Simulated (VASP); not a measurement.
# SiSe4 (Cmmm) in VASP: further runs, part 2 of 2

VASP 6.6.1. The steps go on from the part before.

## (3) Single point, PBE

This run uses another cell than the first one, of 21.84 Å³/atom.

INCAR reads:

```
PREC     = Accurate       # precision mode
ENCUT    = 520            # plane-wave cutoff, eV
EDIFF    = 1E-6           # SCF threshold, eV
ISMEAR   = 0              # smearing method
SIGMA    = 0.1            # smearing width, eV
LREAL    = False          # projectors in reciprocal space
LASPH    = True           # aspherical terms in the spheres
NELM     = 100            # most SCF steps
ALGO     = Fast           # electronic algorithm
ISIF     = 2              # what is computed and relaxed
LWAVE    = False          # write WAVECAR
LCHARG   = False          # write CHGCAR
GGA      = PE             # functional
NBANDS   = 22             # bands
```

KPOINTS reads:

```
regular mesh
0
Gamma
  8 8 12
```

POSCAR reads:

```
SiSe4
1.0
    3.7403363827     -4.3159008220      0.0000000000
    3.7403363827      4.3159008220      0.0000000000
    0.0000000000      0.0000000000      3.3827698093
Si Se
1 4
Direct
    0.0000000000      0.0000000000      0.0000000000
    0.7646077468      0.7646077468      0.5000000000
    0.2353922532      0.2353922532      0.5000000000
    0.7219176768      0.2780823232      0.0000000000
    0.2780823232      0.7219176768      0.0000000000
```

Potentials or basis: VASP PAW PBE potentials, release 64 (Si, Se).

Command:

```sh
$ cat potpaw_PBE.64/Si/POTCAR potpaw_PBE.64/Se/POTCAR > POTCAR
$ mpirun -np 1 vasp_std > vasp.out
```

OUTCAR:

```text
PREC = Accurate
   ENCUT = 520
   EDIFF = 1E-6
   ISMEAR = 0
   LREAL = False
   LASPH = True
   NELM = 100
   ISIF = 2
   GGA = PE

 ion  position               nearest neighbor table
   1  0.000  0.000  0.000-   4 2.40   5 2.40   2 2.44   3 2.44   2 2.44   3 2.44
   2  0.765  0.765  0.500-   1 2.44   1 2.44
   3  0.235  0.235  0.500-   1 2.44   1 2.44
   4  0.722  0.278  0.000-   1 2.40
   5  0.278  0.722  0.000-   1 2.40

  LATTYP: Found a base centered orthorhombic cell.
 ALAT       =     7.4806727654
 B/A-ratio  =     1.1538803948
 C/A-ratio  =     0.4522012813

  Lattice vectors:

 A1 = (   3.7403363827,  -4.3159008220,   0.0000000000)
 A2 = (   3.7403363827,   4.3159008220,   0.0000000000)
 A3 = (   0.0000000000,   0.0000000000,   3.3827698093)

Analysis of symmetry for initial positions (statically):
=====================================================================
 Subroutine PRICEL returns:
 Original cell was already a primitive cell.

 Routine SETGRP: Setting up the symmetry group for a
 base centered orthorhombic supercell.

 Subroutine GETGRP returns: Found  8 space group operations
 (whereof  8 operations were pure point group operations)
 out of a pool of  8 trial point group operations.

The static configuration has the point symmetry D_2h.

Analysis of symmetry for dynamics (positions and initial velocities):
=====================================================================
 Subroutine PRICEL returns:
 Original cell was already a primitive cell.

 Routine SETGRP: Setting up the symmetry group for a
 base centered orthorhombic supercell.

 Subroutine GETGRP returns: Found  8 space group operations
 (whereof  8 operations were pure point group operations)
 out of a pool of  8 trial point group operations.

The dynamic configuration has the point symmetry D_2h.

 Subroutine INISYM returns: Found  8 space group operations
 (whereof  8 operations are pure point group operations),
 and found     1 'primitive' translations

----------------------------------------------------------------------------------------

                                     Primitive cell

  volume of cell :     109.2156

  direct lattice vectors                    reciprocal lattice vectors
     3.740336383 -4.315900822  0.000000000     0.133677816 -0.115850670  0.000000000
     3.740336383  4.315900822  0.000000000     0.133677816  0.115850670  0.000000000
     0.000000000  0.000000000  3.382769809     0.000000000  0.000000000  0.295615740

  length of vectors
     5.711139655  5.711139655  3.382769809     0.176893008  0.176893008  0.295615740

  position of ions in fractional coordinates (direct lattice)
     0.000000000  0.000000000  0.000000000
     0.764607747  0.764607747  0.500000000
     0.235392253  0.235392253  0.500000000
     0.721917677  0.278082323  0.000000000
     0.278082323  0.721917677  0.000000000

  ion indices of the primitive-cell ions
   primitive index   ion index
                 1           1
                 2           2
                 3           3
                 4           4
                 5           5

----------------------------------------------------------------------------------------

 KPOINTS: regular mesh

Automatic generation of k-mesh.
 Grid dimensions read from file:
 generate k-points for:    8    8   12

 Generating k-lattice:

  Cartesian coordinates                     Fractional coordinates (reciprocal lattice)
     0.016709727 -0.014481334  0.000000000     0.125000000  0.000000000  0.000000000
     0.016709727  0.014481334  0.000000000     0.000000000  0.125000000  0.000000000
     0.000000000  0.000000000  0.024634645     0.000000000  0.000000000  0.083333333

  Length of vectors
     0.022111626  0.022111626  0.024634645

  Shift w.r.t. Gamma in fractional coordinates (k-lattice)
     0.000000000  0.000000000  0.000000000

 Subroutine IBZKPT returns following result:
 ===========================================

 Found    147 irreducible k-points:

 Following reciprocal coordinates:
            Coordinates               Weight
  0.000000  0.000000  0.000000      1.000000
  0.125000 -0.000000  0.000000      4.000000
  0.250000 -0.000000  0.000000      4.000000
  0.375000 -0.000000  0.000000      4.000000
  0.500000 -0.000000  0.000000      2.000000
  0.125000  0.125000  0.000000      2.000000
[... 16 lines left out ...]
  0.125000 -0.000000  0.083333      8.000000
  0.250000 -0.000000  0.083333      8.000000
 [... further k-points ...]
   k-points           NKPTS =    147   k-points in BZ     NKDIM =    147   number of bands    NBANDS=     22
   number of dos      NEDOS =    301   number of ions     NIONS =      5
   total plane-waves  NPLWV =  49392
   dimension x,y,z NGX =    42 NGY =   42 NGZ =   28
   dimension x,y,z NGXF=    84 NGYF=   84 NGZF=   56
   ions per type =               1   4
   NGX,Y,Z   is equivalent  to a cutoff of  12.23, 12.23, 13.76 a.u.
   NGXF,Y,Z  is equivalent  to a cutoff of  24.45, 24.45, 27.52 a.u.
 SYSTEM =  unknown system
   PREC   = accura    normal or accurate (medium, high low for compatibility)
   ISTART =      0    job   : 0-new  1-cont  2-samecut
   ICHARG =      2    charge: 1-file 2-atom 10-const
   ISPIN  =      1    spin polarized calculation?
   LNONCOLLINEAR =      F non collinear calculations
   LSORBIT =      F    spin-orbit coupling
   LASPH  =      T    aspherical Exc in radial PAW
   ENCUT  =  520.0 eV  38.22 Ry    6.18 a.u.  10.62 10.62  6.29*2*pi/ulx,y,z
   NELM   =    100;   NELMIN=  2; NELMDL= -5     # of ELM steps
   EDIFF  = 0.1E-05   stopping-criterion for ELM
   LREAL  =      F    real-space projection
   EDIFFG = 0.1E-04   stopping-criterion for IOM
   NSW    =      0    number of steps for IOM
   IBRION =     -1    ionic relax: 0-MD 1-quasi-New 2-CG
   NFREE  =      0    steps in history (QN), initial steepest desc. (CG)
   ISIF   =      2    stress and relaxation
   ISYM   =      2    0-nonsym 1-usesym 2-fastsym
   POTIM  = 0.5000    time-step for ionic-motion
   TEBEG  =    0.0;   TEEND  =   0.0 temperature during run
   PSTRESS=    0.0 pullay stress
   NELECT =      28.0000    total number of electrons
   NUPDOWN=      -1.0000    fix difference up-down
   EMIN   =  10.00;   EMAX   =-10.00  energy-range for DOS
   EFERMI =   0.00;   METHOD = LEGACY
   ISMEAR =     0;   SIGMA  =   0.10  broadening in eV -4-tet -1-fermi 0-gaus
   EFERMI_NEDOS =   21; number of points for ismear=-14 and -15
   IALGO  =     68    algorithm
   IMIX   =      4    mixing-type and parameters
     AMIX     =   0.40;   BMIX     =  1.00
     AMIX_MAG =   1.60;   BMIX_MAG =  1.00
  volume/ion in A,a.u.               =      21.84       147.40
  Fermi-wavevector in a.u.,A,eV,Ry     =   1.039998  1.965312 14.716015  1.081597
  Thomas-Fermi vector in A             =   2.174554
   LORBIT       =      0    0 simple, 1 ext, 2 COOP (PROOUT), +10 PAW based schemes
   GGA     = PE    functional components
   LHFCALC =     F    Hartree Fock is set to
   AEXX    =    0.0000 exact exchange contribution
   IVDW    =     0    specifies the selected vdW correction
   LEPSILON=     F    determine dielectric tensor
   LRPA    =     F    only Hartree local field effects (RPA)
 non-spin polarized calculation
 RMM-DIIS sequential band-by-band and
 Gauss-broadening in eV      SIGMA  =   0.10
  energy-cutoff  :      520.00
  volume of cell :      109.22
 maximum number of plane-waves:      2969
   NGX = 21   NGY = 21   NGZ = 13

 number of electron      28.0000002 magnetization

 Free energy of the ion-electron system (eV)
  ---------------------------------------------------
  ext. energy  EPLUGINS =         0.00000000
  ---------------------------------------------------
  free energy    TOTEN  =       -18.32638597 eV

  energy without entropy =      -18.31031259  energy(sigma->0) =      -18.31834928

 E-fermi :   4.2424     XC(G=0):  -9.8884

 val. band max:        4.2418601423   @ k =  -0.2500   0.1250   0.4167
 cond. band min:       4.2614750193   @ k =  -0.3750   0.3750   0.2500
 fundamental gap:      0.0196148769
 Fermi energy:         4.2424474682

 k-point     1 :       0.0000    0.0000    0.0000
  band No.  band energies     occupation
      1     -10.8267      2.00000
      2      -8.7527      2.00000
      3      -8.3650      2.00000
      4      -7.3332      2.00000
      5      -3.6754      2.00000
      6      -0.7771      2.00000
[... 574 lines left out ...]
      6      -0.7162      2.00000
[... 14 lines left out ...]
     21      10.7289      0.00000
     22      12.0164      0.00000

 [... further k-points ...]
[... 5 lines left out ...]
  --------------------------------------------------------------------------------------
  -------------------------------------------------------------------------------------
  Total        0.0373060      0.0658546      0.0462156      0.0000000      0.0000000      0.0000000
  in kB        0.5472741      0.9660775      0.6779769      0.0000000      0.0000000      0.0000000
  external PRESSURE =       0.7304428 kB  Pullay stress =       0.0000000 kB

 VOLUME and BASIS-vectors are now :
 -----------------------------------------------------------------------------
  energy-cutoff  :      520.00
  volume of cell :      109.22
      direct lattice vectors                 reciprocal lattice vectors
     3.740336383 -4.315900822  0.000000000     0.133677816 -0.115850670  0.000000000
     3.740336383  4.315900822  0.000000000     0.133677816  0.115850670  0.000000000
     0.000000000  0.000000000  3.382769809     0.000000000  0.000000000  0.295615740

 POSITION                                       TOTAL-FORCE (eV/Angst)
 -----------------------------------------------------------------------------------
      0.00000      0.00000      0.00000         0.000000      0.000000      0.000000
      5.71978      0.00000      1.69138        -0.011432      0.000000     -0.000000
      1.76089      0.00000      1.69138         0.011432      0.000000      0.000000
      3.74034     -1.91555      0.00000         0.000000      0.015416      0.000000
      3.74034      1.91555      0.00000         0.000000     -0.015416     -0.000000
 -----------------------------------------------------------------------------------
    total drift:                                0.000000     -0.000000     -0.000000

  FREE ENERGIE OF THE ION-ELECTRON SYSTEM (eV)
  ---------------------------------------------------
  free  energy   TOTEN  =       -18.3263859733 eV

  energy  without entropy=      -18.3103125895  energy(sigma->0) =      -18.31834928
```

It took 4 min on 1 thread of Oxide Virtual Turin-like, shared host; peak memory 0.39 GiB.

Results:

- Free energy: -18.3264 eV
- Pressure: 0.1 GPa
- Largest force: 0.015 eV/Å
- Band gap on the k mesh: zero (bands 14 and 15 overlap by 2.23 eV)

Forces in eV/Å, atoms in the order of the input:
```
Si   0.000  0.000  0.000
Se  -0.011  0.000  0.000
Se   0.011  0.000  0.000
Se   0.000  0.015  0.000
Se   0.000 -0.015  0.000
```

The gap in the log of VASP goes by the Fermi energy; the results here count the filled bands.